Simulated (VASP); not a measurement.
LiNbO3, 10 atoms in the cell. Symmetry: R-3c, No. 167, trigonal system. The conventional cell has a = 4.979 Å, b = 4.979 Å, c = 13.566 Å, α = 90.00°, β = 90.00°, γ = 120.00°. Within 2.5 Å of Li (site symmetry 32) lie 3 O at 1.89 Å. Nb (site symmetry -3) has 6 O at 1.92 Å within 2.6 Å. Within 2.5 Å of O (site symmetry 2) lie 1 Li at 1.89 Å and 2 Nb at 1.92 Å. 

- Program: VASP 6.6.1
- Task: single point
- Functional: PBE
- Potentials or basis: VASP PAW PBE potentials, release 64 (Li_sv, Nb_sv, O)
- Cutoff: 520 eV
- k mesh: 6 × 6 × 6
- Occupations: gaussian, width 0.05 eV
- Spin: no spin polarisation
- Dipole correction: no
- Further INCAR settings: ALGO = Normal; EDIFF = 1e-06; NBANDS = 45

Potentials or basis: VASP PAW PBE potentials, release 64 (Li_sv, Nb_sv, O).

The run is started by

```console
$ cat potpaw_PBE.64/Li_sv/POTCAR potpaw_PBE.64/Nb_sv/POTCAR potpaw_PBE.64/O/POTCAR > POTCAR
$ mpirun -np 1 vasp_std > vasp.out
```

Hardware: 1 thread of Intel(R) Xeon(R) 6975P-C (Granite Rapids), with other jobs on the host.

Task: Estimate the wall time of this run.

Result: Wall time 84 s on 1 thread of Intel(R) Xeon(R) 6975P-C (Granite Rapids), on a shared host, peak memory 0.3 GiB. Counts: scf iterations 14, k points 32.
